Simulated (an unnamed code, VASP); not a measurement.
## Ge in VASP and in the unnamed code

```xyz
2
Lattice="0.0000 2.8107 2.8107 2.8107 0.0000 2.8107 2.8107 2.8107 0.0000" Properties=species:S:1:pos:R:3 pbc="T T T"
Ge    2.7287    2.8107    2.8107
Ge    4.2981    4.2161    4.2161
```

Change from the starting cell: mode 4 frozen in at -0.082 Å and mode 5 at +0.000 Å (largest displacements).

Alike in both runs: task single point; functional LDA; k mesh 14 × 14 × 14; occupations gaussian, width 0.15 eV; no spin polarisation.

|  | VASP | unnamed code |
| --- | --- | --- |
| version | VASP 6.6.1 | unnamed code |
| potentials or method | VASP PAW LDA potentials, release 64 (Ge_d), cutoff 520 eV | scalar-relativistic, plane waves, PAW |
| valence electrons in the cell | 28 | 28 |

|  | VASP | unnamed code | unnamed code less VASP |
| --- | --- | --- | --- |
| gap on the k mesh at the Fermi level (eV) | none | none | - |
| pressure (GPa) | 1.1 | 0.9 | -0.18 |
| traceless stress, the component that is largest in VASP (GPa) | -5.38 | -5.31 | +0.068 |
| rms of the force components (eV/Å) | 1.039 | 1.032 | -0.0074 |

LDA's correlation is that of Perdew and Zunger in VASP and of Perdew and Wang (1992) in the unnamed code. Atom by atom the forces differ by 0.007 eV/Å (rms over components). A gap of «none» marks a metal or a gap that the smearing closes.

How long it took:

|  | VASP | unnamed code |
| --- | --- | --- |
| wall time | not given | 5.5 s |
| run on | 1 core | 1 thread |
| processor | AMD EPYC 7R13 (Zen 3) | AMD EPYC 9R45 (Zen 5) |
| launch command | `mpirun -np 1 vasp_std > vasp.out` | `dft run input.yaml --threads 1 --pin off --max-ram 2048MiB --backend cpu --events-out ev --progress --plain --runs-dir out` |

Each time is that of a single run on a host shared with other jobs, which can slow it. A run may also have computed things that aren't shown. The unnamed code was a development build. These times show the scale of the cost.
